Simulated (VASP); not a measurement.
# SnO2 (P4_2/mnm) in VASP: G0W0 quasiparticle levels with r2SCAN

Aim: the G0W0 quasiparticle levels of SnO2 with r2SCAN.

All numbers are computed with VASP 6.6.1; they aren't measurements. Logs are shortened: lines on timing, memory, paths and dates and some standing lists are left out, and cuts for length are marked.

## Step 1: The cell of the first run

It takes space group P4_2/mnm (No. 136, tetragonal). The conventional cell has a = 4.761 Å, b = 4.761 Å, c = 3.200 Å, α = 90.00°, β = 90.00°, γ = 90.00°. Within 2.7 Å of Sn (site symmetry mmm) lie 6 O at 2.06 to 2.07 Å. O (site symmetry m2m) has 3 Sn at 2.06 to 2.07 Å and 1 O at 2.61 Å within 2.7 Å.

## Step 2: G0W0 quasiparticle levels, r2SCAN

POSCAR reads:

```
SnO2
1.0
    4.7605737245      0.0000000000      0.0000000000
    0.0000000000      4.7605737245      0.0000000000
    0.0000000000      0.0000000000      3.2000802711
Sn O
2 4
Direct
    0.0000000000      0.0000000000      0.0000000000
    0.5000000000      0.5000000000      0.5000000000
    0.3058781125      0.3058781125      0.0000000000
    0.1941218875      0.8058781125      0.5000000000
    0.8058781125      0.1941218875      0.5000000000
    0.6941218875      0.6941218875      0.0000000000
```

INCAR.step1 reads:

```
PREC = Accurate ; ENCUT = 500
EDIFF = 1E-8 ; ISMEAR = 0
SIGMA = 0.01 ; LREAL = F
LASPH = T ; NELM = 60
ALGO = Normal ; LWAVE = T
LCHARG = F ; METAGGA = R2SCAN
LMIXTAU = T
```

INCAR.step2 reads:

```
PREC = Accurate ; ENCUT = 500
EDIFF = 1E-8 ; ISMEAR = 0
SIGMA = 0.01 ; LREAL = F
LASPH = T ; NELM = 1
ALGO = Exact ; LWAVE = T
LCHARG = F ; METAGGA = R2SCAN
LMIXTAU = T ; NBANDS = 122
LOPTICS = T ; ISTART = 1
```

INCAR.step3 reads:

```
PREC = Accurate ; ENCUT = 500
EDIFF = 1E-8 ; ISMEAR = 0
SIGMA = 0.01 ; LREAL = F
LASPH = T ; ALGO = EVGW0
LWAVE = F ; LCHARG = F
METAGGA = R2SCAN ; LMIXTAU = T
NELMGW = 1 ; NBANDS = 122
ENCUTGW = 60.0 ; NOMEGA = 48
PRECFOCK = Fast ; ISTART = 1
NBANDSGW = 34
```

KPOINTS reads:

```
Automatic mesh
0
Gamma
  2 2 4
```

Potentials or basis: VASP PAW PBE potentials, release 64 (Sn_d_GW, O_GW).

The run is started by

```sh
$ cat potpaw_PBE.64/Sn_d_GW/POTCAR potpaw_PBE.64/O_GW/POTCAR > POTCAR
$ cp INCAR.step1 INCAR
$ mpirun -np 1 vasp_std > vasp.out
$ cp INCAR.step2 INCAR
$ mpirun -np 1 vasp_std > vasp.out
$ cp INCAR.step3 INCAR
$ mpirun -np 1 vasp_std > vasp.out
```

OUTCAR:

```text
PREC = Accurate
   ENCUT = 500
   EDIFF = 1E-8
   ISMEAR = 0
   LREAL = F
   LASPH = T
   METAGGA = R2SCAN
   NELMGW = 1
   ENCUTGW = 60.0
   PRECFOCK = Fast
   ISTART = 1

 ion  position               nearest neighbor table
   1  0.000  0.000  0.000-   3 2.06   6 2.06   5 2.07   4 2.07   4 2.07   5 2.07
   2  0.500  0.500  0.500-   4 2.06   5 2.06   3 2.07   6 2.07   3 2.07   6 2.07
   3  0.306  0.306  0.000-   1 2.06   2 2.07   2 2.07
   4  0.194  0.806  0.500-   2 2.06   1 2.07   1 2.07
   5  0.806  0.194  0.500-   2 2.06   1 2.07   1 2.07
   6  0.694  0.694  0.000-   1 2.06   2 2.07   2 2.07

  LATTYP: Found a simple tetragonal cell.
 ALAT       =     4.7605737245
 C/A-ratio  =     0.6722047502

  Lattice vectors:

 A1 = (   4.7605737245,   0.0000000000,   0.0000000000)
 A2 = (   0.0000000000,   4.7605737245,   0.0000000000)
 A3 = (   0.0000000000,   0.0000000000,   3.2000802711)

Analysis of symmetry for initial positions (statically):
=====================================================================
 Subroutine PRICEL returns:
 Original cell was already a primitive cell.

 Routine SETGRP: Setting up the symmetry group for a
 simple tetragonal supercell.

 Subroutine GETGRP returns: Found 16 space group operations
 (whereof  8 operations were pure point group operations)
 out of a pool of 16 trial point group operations.

The static configuration has the point symmetry D_2h.
 The point group associated with its full space group is D_4h.

Analysis of symmetry for dynamics (positions and initial velocities):
=====================================================================
 Subroutine PRICEL returns:
 Original cell was already a primitive cell.

 Routine SETGRP: Setting up the symmetry group for a
 simple tetragonal supercell.

 Subroutine GETGRP returns: Found 16 space group operations
 (whereof  8 operations were pure point group operations)
 out of a pool of 16 trial point group operations.

The dynamic configuration has the point symmetry D_2h.
 The point group associated with its full space group is D_4h.

 Subroutine INISYM returns: Found 16 space group operations
 (whereof  8 operations are pure point group operations),
 and found     1 'primitive' translations

----------------------------------------------------------------------------------------

                                     Primitive cell

  volume of cell :      72.5236

[... 51 lines left out ...]
 Following reciprocal coordinates:
            Coordinates               Weight
  0.000000  0.000000  0.000000      1.000000
  0.500000  0.000000  0.000000      2.000000
  0.500000  0.500000  0.000000      1.000000
  0.000000  0.000000  0.250000      2.000000
  0.500000  0.000000  0.250000      4.000000
  0.500000  0.500000  0.250000      2.000000
  0.000000  0.000000  0.500000      1.000000
  0.500000  0.000000  0.500000      2.000000
  0.500000  0.500000  0.500000      1.000000
   k-points           NKPTS =      9   k-points in BZ     NKDIM =     16   number of bands    NBANDS=    122
   number of dos      NEDOS =    301   number of ions     NIONS =      6
   total plane-waves  NPLWV =  31104
   dimension x,y,z NGX =    36 NGY =   36 NGZ =   24
   dimension x,y,z NGXF=    72 NGYF=   72 NGZF=   48
   ions per type =               2   4
   NGX,Y,Z   is equivalent  to a cutoff of  12.57, 12.57, 12.47 a.u.
   NGXF,Y,Z  is equivalent  to a cutoff of  25.14, 25.14, 24.94 a.u.
 SYSTEM =  unknown system
   PREC   = accura    normal or accurate (medium, high low for compatibility)
   ISTART =      1    job   : 0-new  1-cont  2-samecut
   ICHARG =      0    charge: 1-file 2-atom 10-const
   ISPIN  =      1    spin polarized calculation?
   LNONCOLLINEAR =      F non collinear calculations
   LSORBIT =      F    spin-orbit coupling
   LASPH  =      T    aspherical Exc in radial PAW
   ENCUT  =  500.0 eV  36.75 Ry    6.06 a.u.   8.68  8.68  5.83*2*pi/ulx,y,z
   NELM   =     60;   NELMIN=  2; NELMDL=  0     # of ELM steps
   EDIFF  = 0.1E-07   stopping-criterion for ELM
   LREAL  =      F    real-space projection
   EDIFFG = 0.1E-06   stopping-criterion for IOM
   NSW    =      0    number of steps for IOM
   IBRION =     -1    ionic relax: 0-MD 1-quasi-New 2-CG
   NFREE  =      0    steps in history (QN), initial steepest desc. (CG)
   ISIF   =      0    stress and relaxation
   ISYM   =      3    0-nonsym 1-usesym 2-fastsym
   POTIM  = 0.5000    time-step for ionic-motion
   TEBEG  =    0.0;   TEEND  =   0.0 temperature during run
   PSTRESS=    0.0 pullay stress
   NELECT =      52.0000    total number of electrons
   NUPDOWN=      -1.0000    fix difference up-down
   EMIN   =  10.00;   EMAX   =-10.00  energy-range for DOS
   EFERMI =   0.00;   METHOD = LEGACY
   ISMEAR =     0;   SIGMA  =   0.01  broadening in eV -4-tet -1-fermi 0-gaus
   EFERMI_NEDOS =   21; number of points for ismear=-14 and -15
   IALGO  =     38    algorithm
   IMIX   =      4    mixing-type and parameters
     AMIX     =   0.40;   BMIX     =  1.00
     AMIX_MAG =   1.60;   BMIX_MAG =  1.00
  volume/ion in A,a.u.               =      12.09        81.57
  Fermi-wavevector in a.u.,A,eV,Ry     =   1.465265  2.768949 29.211722  2.147001
  Thomas-Fermi vector in A             =   2.581142
   LORBIT       =      0    0 simple, 1 ext, 2 COOP (PROOUT), +10 PAW based schemes
   METAGGA = R2SCAN    functional components
   LHFCALC =     T    Hartree Fock is set to
   PRECFOCK=fast      Normal, Fast or Accurate (Low or Medium for compatibility)
   ENCUT4O =  -1.0   cutoff for four orbital integrals eV
   NKREDX  =     1    reduce k-point grid by
   NKREDY  =     1    reduce k-point grid by
   NKREDZ  =     1    reduce k-point grid by
   AEXX    =    1.0000 exact exchange contribution
   HFSCREEN=    0.0000 screening length (either q_TF or 0.3 A-1)
   HFSCREENC=   0.0000 screening length for correlation (either q_TF or 0.3 A-1)
   ENCUTFOCK=  -1.0 apply spherical cutoff to Coloumb kernel
   IVDW    =     0    specifies the selected vdW correction
   LEPSILON=     F    determine dielectric tensor
   LRPA    =     F    only Hartree local field effects (RPA)
   LRPAFORCE           =     F    calculate RPA forces
   ENCUTGW             =  60.0    cutoff for response function in eV
   ENCUTGWSOFT         =  48.0    soft cutoff for Coulomb kernel in GW response function in eV
   ENCUTLF             =  -1.0    cutoff for local field effects
   NELMGW              =     1    number of iterations in solving QP/BSE equation
   NELMHF              =     1    number of iterations in the inner HF iteration
   NKREDLFX            =     1    NKREDLFY  =   1   NKREDLFZ  =   1
 non-spin polarized calculation
 Gauss-broadening in eV      SIGMA  =   0.01
  energy-cutoff  :      500.00
  volume of cell :       72.52
 maximum number of plane-waves:      1867
 NGX is ok and might be reduce to    36
  NGX = 20; NGY = 20; NGZ = 14
   NGX = 17   NGY = 17   NGZ = 11
 maximum number of plane-waves:        80
 NGX is ok and might be reduce to    14

 QP shifts <psi_nk| G(iteration)W_0 |psi_nk>: iteration 1
 for sc-GW calculations column KS-energies equals QP-energies in previous step
 and V_xc(KS)=  KS-energies - (<T + V_ion + V_H > + <T+V_H+V_ion>^1  + <V_x>^1)

 k-point   1 :       0.0000    0.0000    0.0000
  band No.  KS-energies  QP-energies   sigma(KS)   V_xc(KS)     V^pw_x(r,r')   Z            occupation Imag(sigma)

      1     -18.0066     -20.0021     -21.5482     -18.8571     -28.5794       0.7416       2.0000       0.5859
      2     -17.1151     -19.3844     -21.3370     -18.3892     -27.6277       0.7698       2.0000       0.5072
      3     -16.8145     -19.3890     -21.6088     -18.3238     -27.3425       0.7837       2.0000       0.3461
      4     -16.8145     -19.3890     -21.6088     -18.3238     -27.3425       0.7837       2.0000       0.3461
      5     -16.8145     -19.3890     -21.6088     -18.3238     -27.3425       0.7837       2.0000       0.3461
      6     -16.7556     -19.1871     -21.6275     -18.4771     -27.5779       0.7718       2.0000       0.3568
[... 330 lines left out ...]
     33      15.8128      17.2000     -13.6358     -15.4319      -8.8129       0.7723       0.0000      -0.2335
     34      15.8128      17.2000     -13.6358     -15.4319      -8.8129       0.7723       0.0000      -0.2335
```

OUTCAR.step1:

```text
PREC = Accurate
   ENCUT = 500
   EDIFF = 1E-8
   ISMEAR = 0
   LREAL = F
[... 527 lines left out ...]
      1.45616      1.45616      0.00000         0.013176      0.013176     -0.000000
      0.92413      3.83644      1.60004        -0.013176      0.013176     -0.000000
      3.83644      0.92413      1.60004         0.013176     -0.013176      0.000000
      3.30442      3.30442      0.00000        -0.013176     -0.013176      0.000000
 -----------------------------------------------------------------------------------
    total drift:                                0.000000      0.000000      0.000000

  FREE ENERGIE OF THE ION-ELECTRON SYSTEM (eV)
  ---------------------------------------------------
  free  energy   TOTEN  =       -84.7981934249 eV

  energy  without entropy=      -84.7981934249  energy(sigma->0) =      -84.79819342
```

It took 9.1 min on 1 thread of Intel Xeon Platinum 8488C (Sapphire Rapids), shared host; peak memory 1 GiB.

Results:

| Quantity | Value |
| --- | --- |
| Band gap on the k mesh, mean-field level | 1.74 eV, direct |
| Quasiparticle gap | 2.89 eV |
| Least direct quasiparticle gap | 2.89 eV |

Caveat: the k points lie up to 0.66 Å⁻¹ apart; bands, screening cutoff and mesh are small and nothing is extrapolated, so the quasiparticle values aren't converged; spin-orbit coupling is left out, which moves the levels of the heavy elements.
